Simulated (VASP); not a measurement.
# Ac2Se (P-3m1) in VASP: relaxation of shape and atoms at fixed volume with LDA

Aim: the relaxation of shape and atoms at fixed volume of Ac2Se with LDA.

Program: VASP 6.6.1. These are calculated values, not measurements. Logs are shortened: lines on timing, memory, paths and dates and some standing lists are left out, and cuts for length are marked.

## Step 1: The cell of the first run

Symmetry: P-3m1, No. 164, trigonal system. The conventional cell has a = 4.226 Å, b = 4.226 Å, c = 7.348 Å, α = 90.00°, β = 90.00°, γ = 120.00°. Ac (site symmetry 3m) has 3 Se at 3.12 Å and 9 Ac at 4.23 Å within 4.3 Å. Se (site symmetry -3m) has 6 Ac at 3.12 Å and 6 Se at 4.23 Å within 4.3 Å.

## Step 2: Relaxation of shape and atoms at fixed volume, LDA (37.88 Å³/atom)

INCAR

```
SYSTEM = Ac2Se
PREC = Accurate ; ENCUT = 600
EDIFF = 1E-7 ; ISMEAR = 0
SIGMA = 0.05 ; LREAL = .False.
LASPH = .True. ; NELM = 100
ALGO = Normal ; ISIF = 4
LWAVE = .False. ; LCHARG = .False.
IBRION = 2 ; NSW = 60
EDIFFG = -0.01
```

KPOINTS

```
Automatic mesh
0
Gamma
  8 8 4
  0 0 0
```

POSCAR

```
Ac2Se
1.0
    4.2258619961      0.0000000000      0.0000000000
   -2.1129309981      3.6597038415      0.0000000000
    0.0000000000      0.0000000000      7.3484355503
Ac Se
2 1
Direct
    0.3333333333      0.6666666667      0.2649685732
    0.6666666667      0.3333333333      0.7350314268
    0.0000000000      0.0000000000      0.0000000000
```

Potentials or basis: VASP PAW LDA potentials, release 64 (Ac, Se).

On the command line:

```console
cat potpaw_LDA.64/Ac/POTCAR potpaw_LDA.64/Se/POTCAR > POTCAR
mpirun -np 1 vasp_std > vasp.out
```

OUTCAR:

```text
SYSTEM = Ac2Se
   PREC = Accurate
   ENCUT = 600
   EDIFF = 1E-7
   ISMEAR = 0
   LREAL = .False.
   LASPH = .True.
   NELM = 100
   ISIF = 4
   IBRION = 2
   NSW = 60
   EDIFFG = -0.01

 ion  position               nearest neighbor table
   1  0.333  0.667  0.265-   3 3.12   3 3.12   3 3.12
   2  0.667  0.333  0.735-   3 3.12   3 3.12   3 3.12
   3  0.000  0.000  0.000-   1 3.12   2 3.12   2 3.12   1 3.12   2 3.12   1 3.12

  LATTYP: Found a hexagonal cell.
 ALAT       =     4.2258619961
 C/A-ratio  =     1.7389199072

  Lattice vectors:

 A1 = (   4.2258619961,   0.0000000000,   0.0000000000)
 A2 = (  -2.1129309981,   3.6597038415,   0.0000000000)
 A3 = (   0.0000000000,   0.0000000000,   7.3484355503)

Analysis of symmetry for initial positions (statically):
=====================================================================
 Subroutine PRICEL returns:
 Original cell was already a primitive cell.

 Routine SETGRP: Setting up the symmetry group for a
 hexagonal supercell.

 Subroutine GETGRP returns: Found 12 space group operations
 (whereof 12 operations were pure point group operations)
 out of a pool of 24 trial point group operations.

The static configuration has the point symmetry D_3d.

Analysis of symmetry for dynamics (positions and initial velocities):
=====================================================================
 Subroutine PRICEL returns:
 Original cell was already a primitive cell.

 Routine SETGRP: Setting up the symmetry group for a
 hexagonal supercell.

 Subroutine GETGRP returns: Found 12 space group operations
 (whereof 12 operations were pure point group operations)
 out of a pool of 24 trial point group operations.

The dynamic configuration has the point symmetry D_3d.

 Subroutine INISYM returns: Found 12 space group operations
 (whereof 12 operations are pure point group operations),
 and found     1 'primitive' translations

----------------------------------------------------------------------------------------

                                     Primitive cell

  volume of cell :     113.6465

  direct lattice vectors                    reciprocal lattice vectors
     4.225861996  0.000000000  0.000000000     0.236638111  0.136623077  0.000000000
    -2.112930998  3.659703841  0.000000000     0.000000000  0.273246154  0.000000000
[... 91 lines left out ...]
   IBRION =      2    ionic relax: 0-MD 1-quasi-New 2-CG
   NFREE  =      1    steps in history (QN), initial steepest desc. (CG)
   ISIF   =      4    stress and relaxation
   ISYM   =      2    0-nonsym 1-usesym 2-fastsym
   POTIM  = 0.5000    time-step for ionic-motion
   TEBEG  =    0.0;   TEEND  =   0.0 temperature during run
   PSTRESS=    0.0 pullay stress
   NELECT =      28.0000    total number of electrons
   NUPDOWN=      -1.0000    fix difference up-down
   EMIN   =  10.00;   EMAX   =-10.00  energy-range for DOS
[... 5 lines left out ...]
     AMIX     =   0.40;   BMIX     =  1.00
     AMIX_MAG =   1.60;   BMIX_MAG =  1.00
  volume/ion in A,a.u.               =      37.88       255.64
  Fermi-wavevector in a.u.,A,eV,Ry     =   1.026303  1.939431 14.330978  1.053297
  Thomas-Fermi vector in A             =   2.160188
   LORBIT       =      0    0 simple, 1 ext, 2 COOP (PROOUT), +10 PAW based schemes
   GGA     = CA    functional components
   LHFCALC =     F    Hartree Fock is set to
   AEXX    =    0.0000 exact exchange contribution
   IVDW    =     0    specifies the selected vdW correction
   LEPSILON=     F    determine dielectric tensor
   LRPA    =     F    only Hartree local field effects (RPA)
 conjugate gradient relaxation of ions
 non-spin polarized calculation
 Gauss-broadening in eV      SIGMA  =   0.05
  energy-cutoff  :      600.00
  volume of cell :      113.65
 maximum number of plane-waves:      3839
 NGX is ok and might be reduce to    36
   NGX = 17   NGY = 17   NGZ = 29

--------------------------------------- Ionic step        1  -------------------------------------------

 number of electron      28.0000000 magnetization

 Free energy of the ion-electron system (eV)
  ---------------------------------------------------
  ext. energy  EPLUGINS =         0.00000000
  ---------------------------------------------------
  free energy    TOTEN  =       -16.71673074 eV

  energy without entropy =      -16.71288371  energy(sigma->0) =      -16.71480722

------------------------ aborting loop because EDIFF is reached ----------------------------------------

  FORCE on cell =-STRESS in cart. coord.  units (eV):
  Direction    XX          YY          ZZ          XY          YZ          ZX
  --------------------------------------------------------------------------------------
  -------------------------------------------------------------------------------------
  Total       -1.0625893     -1.0625893     -1.1342321      0.0000000      0.0000000      0.0000000
  in kB      -14.9802776    -14.9802776    -15.9902918      0.0000000      0.0000000      0.0000000
  external PRESSURE =     -15.3169490 kB  Pullay stress =       0.0000000 kB
[... 172 lines left out ...]
--------------------------------------- Ionic step        6  -------------------------------------------

 number of electron      28.0000000 magnetization

 Free energy of the ion-electron system (eV)
  ---------------------------------------------------
  ext. energy  EPLUGINS =         0.00000000
  ---------------------------------------------------
  free energy    TOTEN  =       -16.71791397 eV

  energy without entropy =      -16.71388675  energy(sigma->0) =      -16.71590036

 E-fermi :   5.7973     XC(G=0):  -9.5679

 val. band max:        5.7850159824   @ k =   0.1250   0.1250   0.5000
 cond. band min:       5.7980948533   @ k =   0.5000  -0.0000   0.2500
 fundamental gap:      0.0130788709
 Fermi energy:         5.7973102393

 k-point     1 :       0.0000    0.0000    0.0000
  band No.  band energies     occupation
      1     -29.8295      2.00000
      2     -29.7991      2.00000
      3     -10.5868      2.00000
      4      -9.4288      2.00000
      5      -9.3658      2.00000
      6      -9.3658      2.00000
[... 481 lines left out ...]
      5      -9.7292      2.00000
      6      -9.6913      2.00000
[... 10 lines left out ...]
     17       7.2822      0.00000
     18       7.9099      0.00000

 [... further k-points ...]

------------------------ aborting loop because EDIFF is reached ----------------------------------------

  FORCE on cell =-STRESS in cart. coord.  units (eV):
  Direction    XX          YY          ZZ          XY          YZ          ZX
  --------------------------------------------------------------------------------------
  -------------------------------------------------------------------------------------
  Total       -0.9820983     -0.9820983     -0.9543427      0.0000000     -0.0000000     -0.0000000
  in kB      -13.8455247    -13.8455247    -13.4542287      0.0000000     -0.0000000     -0.0000000
  external PRESSURE =     -13.7150927 kB  Pullay stress =       0.0000000 kB
[... 18 lines left out ...]
  FREE ENERGIE OF THE ION-ELECTRON SYSTEM (eV)
  ---------------------------------------------------
  free  energy   TOTEN  =       -16.7179139708 eV

  energy  without entropy=      -16.7138867517  energy(sigma->0) =      -16.71590036

 reached required accuracy - stopping structural energy minimisation
```

OSZICAR:

```text
N       E                     dE             d eps       ncg     rms          rms(c)
DAV:   1     0.298290043456E+03    0.29829E+03   -0.11962E+04  1260   0.152E+03
DAV:   2     0.168698314750E+02   -0.28142E+03   -0.27831E+03  1732   0.374E+02
DAV:   3    -0.146082476932E+02   -0.31478E+02   -0.31171E+02  1932   0.125E+02
DAV:   4    -0.168349258678E+02   -0.22267E+01   -0.21980E+01  2216   0.281E+01
[... 47 lines left out ...]
DAV:   2    -0.167179661726E+02    0.12647E-03   -0.11325E-03  1498   0.244E-01    0.346E-02
DAV:   3    -0.167179147797E+02    0.51393E-04   -0.21426E-04  1922   0.102E-01    0.150E-02
DAV:   4    -0.167179141809E+02    0.59877E-06   -0.13239E-05  1524   0.207E-02    0.826E-03
DAV:   5    -0.167179139800E+02    0.20090E-06   -0.23176E-06  2054   0.110E-02    0.280E-03
DAV:   6    -0.167179139708E+02    0.92073E-08   -0.15915E-07  1000   0.247E-03
   6 F= -.16717914E+02 E0= -.16715900E+02  d E =-.674866E-04
```

It took 3.7 min on 1 thread of Intel Xeon Platinum 8375C at 2.90GHz (Ice Lake), shared host; peak memory 0.29 GiB.

What came out:

| Property | Result |
| --- | --- |
| Free energy | -16.7179 eV |
| Energy gained by relaxing | 0.4 meV/atom |
| Ionic steps | 6 |
| Pressure after relaxing | -1.4 GPa |
| Band gap on the k mesh | zero (bands 14 and 15 overlap by 0.42 eV) |

Forces on the atoms (eV/Å):
```
Ac   0.000  0.000 -0.002
Ac   0.000  0.000  0.002
Se   0.000  0.000  0.000
```

Step by step:
| step | energy change (eV) | largest force (eV/Å) | pressure (GPa) | volume (Å³) |
| --- | --- | --- | --- | --- |
| 1 | 0.0000 | 0.0634 | -1.53 | 113.65 |
| 2 | -0.0004 | 0.0524 | -1.51 | 113.65 |
| 3 | -0.0010 | 0.0271 | -1.43 | 113.65 |
| 4 | -0.0008 | 0.0219 | -1.28 | 113.65 |
| 5 | -0.0011 | 0.0079 | -1.38 | 113.65 |
| 6 | -0.0012 | 0.0025 | -1.37 | 113.65 |

Final structure:
```
Ac Se
1.0
     4.23182    0.00000    0.00000
    -2.11591    3.66486    0.00000
     0.00000    0.00000    7.32776
Ac Se
2 1
Cartesian
  0.0000 2.4432 1.9246
  2.1159 1.2216 5.4031
  0.0000 0.0000 7.3278
```

Levels at points of the mesh, in eV from the Fermi level:
```csv
k point,band 10,band 11,band 12,band 13,band 14,band 15,band 16,band 17,band 18
"(0.00, 0.00, 0.00)",-4.82,-3.45,-3.45,-2.43,0.25,0.29,1.23,1.23,1.90
"(0.50, 0.00, 0.00)",-4.77,-3.99,-3.62,-1.44,-0.05,0.41,1.64,2.05,2.56
"(0.00, 0.00, 0.50)",-5.12,-3.48,-3.48,-1.30,-0.85,0.98,0.98,1.14,1.67
"(0.50, 0.00, 0.50)",-4.75,-4.04,-3.55,-0.89,-0.29,-0.04,0.57,1.89,2.91
```

Caveat: spin-orbit coupling is left out, which moves the levels of the heavy elements.
